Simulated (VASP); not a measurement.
# Cs4ErTe (P6mm) in VASP: relaxation of cell and atoms with PBE

Aim: the relaxation of cell and atoms of Cs4ErTe with PBE.

All numbers are computed with VASP 6.6.1; they aren't measurements. Logs are shortened: lines on timing, memory, paths and dates and some standing lists are left out, and cuts for length are marked.

### 1 The cell of the first run

The structure is hexagonal, space group P6mm (No. 183). Conventional cell: a = 5.494 Å, b = 5.494 Å, c = 10.154 Å, α = 90.00°, β = 90.00°, γ = 120.00°. Cs (site symmetry 3m) has 3 Cs at 3.17 Å and 3 Er at 4.18 Å within 4.2 Å. Within 4.2 Å of Cs (site symmetry 3m) lie 3 Cs at 3.17 Å and 3 Te at 3.48 Å and 3 Er at 3.92 Å. Er (site symmetry 6mm) has 1 Te at 3.72 Å and 12 Cs at 3.92 to 4.18 Å within 4.9 Å. Within 4.6 Å of Te (site symmetry 6mm) lie 6 Cs at 3.48 Å and 1 Er at 3.72 Å.

The cell was generated, and may not be a known phase.

### 2 Relaxation of cell and atoms, PBE

INCAR

```
PREC = Accurate
ENCUT = 500
EDIFF = 1E-7
ISMEAR = 0
SIGMA = 0.2
LREAL = False
LASPH = True
NELM = 200
ALGO = Normal
ISIF = 3
LWAVE = False
LCHARG = False
GGA = PE
IBRION = 2
NSW = 36
EDIFFG = -0.08
GGA_COMPAT = False
NELMIN = 4
LMAXMIX = 6
```

KPOINTS

```
Automatic mesh
0
Gamma
  4 4 2
```

POSCAR

```
Cs4ErTe
1.0
    5.4939854100      0.0000000000      0.0000000000
   -2.7469927100      4.7579309400      0.0000000000
    0.0000000000      0.0000000000     10.1543379600
Cs Er Te
4 1 1
Direct
    0.3333333300      0.6666666700      0.3774363300
    0.6666666700      0.3333333300      0.3774363300
    0.3333333300      0.6666666700      0.8833971000
    0.6666666700      0.3333333300      0.8833971000
    0.0000000000      0.0000000000      0.1098005200
    0.0000000000      0.0000000000      0.7432728500
```

Potentials or basis: VASP PAW PBE potentials, release 64 (Cs_sv, Er_3, Te), 4f in core.

The run is started by

```sh
$ cat potpaw_PBE.64/Cs_sv/POTCAR potpaw_PBE.64/Er_3/POTCAR potpaw_PBE.64/Te/POTCAR > POTCAR
$ mpirun -np 1 vasp_std > vasp.out
```

OUTCAR:

```text
PREC = Accurate
   ENCUT = 500
   EDIFF = 1E-7
   ISMEAR = 0
   LREAL = False
   LASPH = True
   NELM = 200
   ISIF = 3
   GGA = PE
   IBRION = 2
   NSW = 36
   EDIFFG = -0.08
   NELMIN = 4

 ion  position               nearest neighbor table
   1  0.333  0.667  0.377-   2 3.17   2 3.17   2 3.17
   2  0.667  0.333  0.377-   1 3.17   1 3.17   1 3.17
   3  0.333  0.667  0.883-   4 3.17   4 3.17   4 3.17
   4  0.667  0.333  0.883-   3 3.17   3 3.17   3 3.17
   5  0.000  0.000  0.110-   6 3.72
   6  0.000  0.000  0.743-   5 3.72

  LATTYP: Found a hexagonal cell.
 ALAT       =     5.4939854100
 C/A-ratio  =     1.8482644569

  Lattice vectors:

 A1 = (   5.4939854100,   0.0000000000,   0.0000000000)
 A2 = (  -2.7469927100,   4.7579309400,   0.0000000000)
 A3 = (   0.0000000000,   0.0000000000,  10.1543379600)

Analysis of symmetry for initial positions (statically):
=====================================================================
 Subroutine PRICEL returns:
 Original cell was already a primitive cell.

 Routine SETGRP: Setting up the symmetry group for a
 hexagonal supercell.

 Subroutine GETGRP returns: Found 12 space group operations
 (whereof 12 operations were pure point group operations)
 out of a pool of 24 trial point group operations.

The static configuration has the point symmetry C_6v.

Analysis of symmetry for dynamics (positions and initial velocities):
=====================================================================
 Subroutine PRICEL returns:
 Original cell was already a primitive cell.

 Routine SETGRP: Setting up the symmetry group for a
 hexagonal supercell.

 Subroutine GETGRP returns: Found 12 space group operations
 (whereof 12 operations were pure point group operations)
 out of a pool of 24 trial point group operations.

The dynamic configuration has the point symmetry C_6v.

 Subroutine INISYM returns: Found 12 space group operations
 (whereof 12 operations are pure point group operations),
 and found     1 'primitive' translations

----------------------------------------------------------------------------------------

                                     Primitive cell

[... 78 lines left out ...]
   LASPH  =      T    aspherical Exc in radial PAW
   ENCUT  =  500.0 eV  36.75 Ry    6.06 a.u.  10.02 10.02 18.51*2*pi/ulx,y,z
   NELM   =    200;   NELMIN=  4; NELMDL= -5     # of ELM steps
   EDIFF  = 0.1E-06   stopping-criterion for ELM
   LREAL  =      F    real-space projection
   EDIFFG = -.8E-01   stopping-criterion for IOM
   NSW    =     36    number of steps for IOM
   IBRION =      2    ionic relax: 0-MD 1-quasi-New 2-CG
   NFREE  =      1    steps in history (QN), initial steepest desc. (CG)
   ISIF   =      3    stress and relaxation
   ISYM   =      2    0-nonsym 1-usesym 2-fastsym
   POTIM  = 0.5000    time-step for ionic-motion
   TEBEG  =    0.0;   TEEND  =   0.0 temperature during run
   PSTRESS=    0.0 pullay stress
   NELECT =      51.0000    total number of electrons
   NUPDOWN=      -1.0000    fix difference up-down
   EMIN   =  10.00;   EMAX   =-10.00  energy-range for DOS
   EFERMI =   0.00;   METHOD = LEGACY
   ISMEAR =     0;   SIGMA  =   0.20  broadening in eV -4-tet -1-fermi 0-gaus
   EFERMI_NEDOS =   21; number of points for ismear=-14 and -15
   IALGO  =     38    algorithm
   IMIX   =      4    mixing-type and parameters
     AMIX     =   0.40;   BMIX     =  1.00
     AMIX_MAG =   1.60;   BMIX_MAG =  1.00
  volume/ion in A,a.u.               =      44.24       298.54
  Fermi-wavevector in a.u.,A,eV,Ry     =   0.944668  1.785163 12.141803  0.892397
  Thomas-Fermi vector in A             =   2.072495
   LORBIT       =      0    0 simple, 1 ext, 2 COOP (PROOUT), +10 PAW based schemes
   GGA     = PE    functional components
   LHFCALC =     F    Hartree Fock is set to
   AEXX    =    0.0000 exact exchange contribution
   IVDW    =     0    specifies the selected vdW correction
   LEPSILON=     F    determine dielectric tensor
   LRPA    =     F    only Hartree local field effects (RPA)
 conjugate gradient relaxation of ions
 non-spin polarized calculation
 Gauss-broadening in eV      SIGMA  =   0.20
  energy-cutoff  :      500.00
  volume of cell :      265.43
 maximum number of plane-waves:      6774
   NGX = 21   NGY = 21   NGZ = 37

--------------------------------------- Ionic step        1  -------------------------------------------

 number of electron      50.9999997 magnetization

 Free energy of the ion-electron system (eV)
  ---------------------------------------------------
  ext. energy  EPLUGINS =         0.00000000
  ---------------------------------------------------
  free energy    TOTEN  =        -7.49053809 eV

  energy without entropy =       -7.26703088  energy(sigma->0) =       -7.37878449

------------------------ aborting loop because EDIFF is reached ----------------------------------------

  FORCE on cell =-STRESS in cart. coord.  units (eV):
  Direction    XX          YY          ZZ          XY          YZ          ZX
  --------------------------------------------------------------------------------------
  -------------------------------------------------------------------------------------
  Total       17.1134930     17.1134931      0.4112530     -0.0000000      0.0000000      0.0000000
  in kB      103.2980194    103.2980197      2.4823464     -0.0000001      0.0000000      0.0000000
  external PRESSURE =      69.6927952 kB  Pullay stress =       0.0000000 kB
[... 101 lines left out ...]
  FREE ENERGIE OF THE ION-ELECTRON SYSTEM (eV)
  ---------------------------------------------------
  free  energy   TOTEN  =       -10.2745717622 eV

  energy  without entropy=      -10.0602703218  energy(sigma->0) =      -10.16742104

[... ionic steps 4 to 27 ...]

--------------------------------------- Ionic step       28  -------------------------------------------

 number of electron      50.9999983 magnetization

------------------------ aborting loop because EDIFF is reached ----------------------------------------
[... 75 lines left out ...]
--------------------------------------- Ionic step       30  -------------------------------------------

 number of electron      51.0000000 magnetization

 Free energy of the ion-electron system (eV)
  ---------------------------------------------------
  ext. energy  EPLUGINS =         0.00000000
  ---------------------------------------------------
  free energy    TOTEN  =       -11.28696107 eV

  energy without entropy =      -11.14977442  energy(sigma->0) =      -11.21836774

 E-fermi :   1.4511     XC(G=0):  -6.3050

 val. band max:        1.3949533905   @ k =   0.5000  -0.0000   0.0000
 cond. band min:       1.5161978883   @ k =   0.5000  -0.0000   0.5000
 fundamental gap:      0.1212444979
 Fermi energy:         1.4511075901

 k-point     1 :       0.0000    0.0000    0.0000
  band No.  band energies     occupation
      1     -25.0958      2.00000
      2     -25.0958      2.00000
      3     -25.0184      2.00000
      4     -22.4178      2.00000
      5     -22.3859      2.00000
      6     -22.3319      2.00000
[... 286 lines left out ...]
  FREE ENERGIE OF THE ION-ELECTRON SYSTEM (eV)
  ---------------------------------------------------
  free  energy   TOTEN  =       -11.2869610676 eV

  energy  without entropy=      -11.1497744156  energy(sigma->0) =      -11.21836774

 reached required accuracy - stopping structural energy minimisation
```

OSZICAR:

```text
N       E                     dE             d eps       ncg     rms          rms(c)
DAV:   1     0.387805313010E+03    0.38781E+03   -0.19843E+04   732   0.141E+03
DAV:   2     0.346702572012E+02   -0.35314E+03   -0.34712E+03   864   0.321E+02
DAV:   3    -0.700892927749E+01   -0.41679E+02   -0.41374E+02   776   0.991E+01
[... 405 lines left out ...]
DAV:   8    -0.112869583126E+02   -0.21703E-05   -0.42513E-06   664   0.107E-02    0.400E-03
DAV:   9    -0.112869600781E+02   -0.17655E-05   -0.14405E-06   620   0.555E-03    0.171E-03
DAV:  10    -0.112869609030E+02   -0.82487E-06   -0.37978E-07   480   0.292E-03    0.725E-04
DAV:  11    -0.112869610595E+02   -0.15652E-06   -0.12734E-07   400   0.281E-03    0.470E-04
DAV:  12    -0.112869610676E+02   -0.80636E-08   -0.37405E-08   330   0.274E-03
  30 F= -.11286961E+02 E0= -.11218368E+02  d E =-.112593E-01
```

CONTCAR:

```text
Cs4ErTe
   1.00000000000000
     7.2555238236953752   -0.0000000019090308    0.0000000000000000
    -3.6277619201041080    6.2834679637508177    0.0000000000000000
    -0.0000000000000000    0.0000000000000000    9.9569633579681298
  Cs              Er              Te
     4     1     1
Direct
     0.3333333300000021    0.6666666699999979    0.3471906333043339
     0.6666666699999979    0.3333333300000021    0.3471906333043339
     0.3333333300000021    0.6666666699999979    0.8897297866447054
     0.6666666699999979    0.3333333300000021    0.8897297866447054
     1.0000000000000000    1.0000000000000000    0.0932611304214949
     1.0000000000000000    1.0000000000000000    0.8076382596804343

  0.00000000E+00  0.00000000E+00  0.00000000E+00
  0.00000000E+00  0.00000000E+00  0.00000000E+00
  0.00000000E+00  0.00000000E+00  0.00000000E+00
  0.00000000E+00  0.00000000E+00  0.00000000E+00
  0.00000000E+00  0.00000000E+00  0.00000000E+00
  0.00000000E+00  0.00000000E+00  0.00000000E+00
```

Wall time 21 min (1 thread of Intel Xeon 6975P-C (Granite Rapids), shared host); peak memory 0.41 GiB.

Results:

```yaml
Free_energy: -11.2870 eV
Relaxed_volume: 75.66 Å³/atom
Relaxed_cell: a = 7.256 Å, b = 7.256 Å, c = 9.957 Å, α = 90.00°, β = 90.00°, γ = 120.00°
Space_group_after_relaxing_to_0.1_Å: P6mm (No. 183)
Energy_gained_by_relaxing: 632.7 meV/atom
Ionic_steps: 30
Pressure_after_relaxing: 0.0 GPa
Largest_force_after_relaxing: 0.072 eV/Å
Band_gap_on_the_k_mesh: zero (an odd number of electrons rules out a gap without spin polarisation)
```

Forces in eV/Å, atoms in the order of the input:
```
Cs   0.000  0.000  0.033
Cs   0.000  0.000  0.033
Cs   0.000  0.000 -0.072
Cs   0.000  0.000 -0.072
Er   0.000  0.000  0.035
Te   0.000  0.000  0.045
```

Step by step:
```
step  energy change (eV)  largest force (eV/Å)  pressure (GPa)  volume (Å³)
   1              0.0000                0.6837            6.97       265.43
   2             -2.5163                0.5505            0.91       344.64
   3             -2.7840                0.7404            0.11       374.40
   4             -2.8674                0.9707           -0.81       437.71
   5             -2.8922                0.9172           -0.62       418.96
   6             -3.1853                1.0117           -0.54       407.87
   7             -3.6202                0.3732            0.57       370.26
   8             -3.6213                0.7328           -0.11       384.93
   9             -3.6657                0.4160            0.13       378.51
  10             -3.6672                0.3000            0.21       376.76
  11             -3.6870                0.1069            0.23       383.40
  12             -3.6948                0.1324            0.28       390.16
  13             -3.7086                0.0762            0.19       396.53
  14             -3.7308                0.1409           -0.05       415.99
  15             -3.7322                0.1956           -0.12       422.00
  16             -3.7385                0.1535           -0.09       422.88
  17             -3.7493                0.0962           -0.02       425.19
  18             -3.7414                0.4697            0.16       429.50
  19             -3.7510                0.2114            0.04       426.59
  20             -3.7556                0.1039           -0.04       429.74
  21             -3.7556                0.1087           -0.04       429.86
  22             -3.7599                0.0946           -0.01       429.56
  23             -3.7691                0.1312            0.07       428.63
  24             -3.7705                0.2805            0.26       426.64
  25             -3.7728                0.2168            0.18       427.51
  26             -3.7751                0.1823            0.16       428.81
  27             -3.7806                0.0821            0.11       432.72
  28             -3.7852                0.2274            0.03       440.58
  29             -3.7901                0.1803            0.03       444.31
  30             -3.7964                0.0723            0.04       453.94
```

Final structure:
```yaml
crystal:
  lattice:
    - [7.25552, 0.00000, 0.00000]
    - [-3.62776, 6.28347, 0.00000]
    - [0.00000, 0.00000, 9.95696]
  atoms:
    - { symbol: Cs, position: [0.33333, 0.66667, 0.34719] }
    - { symbol: Cs, position: [0.66667, 0.33333, 0.34719] }
    - { symbol: Cs, position: [0.33333, 0.66667, 0.88973] }
    - { symbol: Cs, position: [0.66667, 0.33333, 0.88973] }
    - { symbol: Er, position: [0.00000, 0.00000, 0.09326] }
    - { symbol: Te, position: [0.00000, 0.00000, 0.80764] }
```

Levels at points of the mesh, in eV from the Fermi level:
| k point | band 23 | band 24 | band 25 | band 26 | band 27 | band 28 |
| --- | --- | --- | --- | --- | --- | --- |
| (0.00, 0.00, 0.00) | -2.61 | -1.97 | -0.24 | 0.19 | 0.19 | 0.41 |
| (0.50, 0.00, 0.00) | -2.53 | -1.27 | -0.54 | -0.06 | 0.29 | 0.31 |
| (0.00, 0.00, 0.50) | -2.61 | -1.65 | -0.60 | 0.23 | 0.23 | 0.63 |
| (0.50, 0.00, 0.50) | -2.53 | -1.18 | -0.44 | 0.07 | 0.42 | 0.47 |

Caveat: the volume moved by over 15 % at a fixed basis, so the end points are rough; spin-orbit coupling is left out, which moves the levels of the heavy elements; the 4f electrons are frozen in the core, so they carry no moment and show no levels; the relaxation stopped at a loose force limit of 0.08 eV/Å, so its end isn't a converged minimum. Spin polarisation is off, so any magnetic state and its effect on volume and gap are missing.

The gap in the log of VASP goes by the Fermi energy; the results here count the filled bands.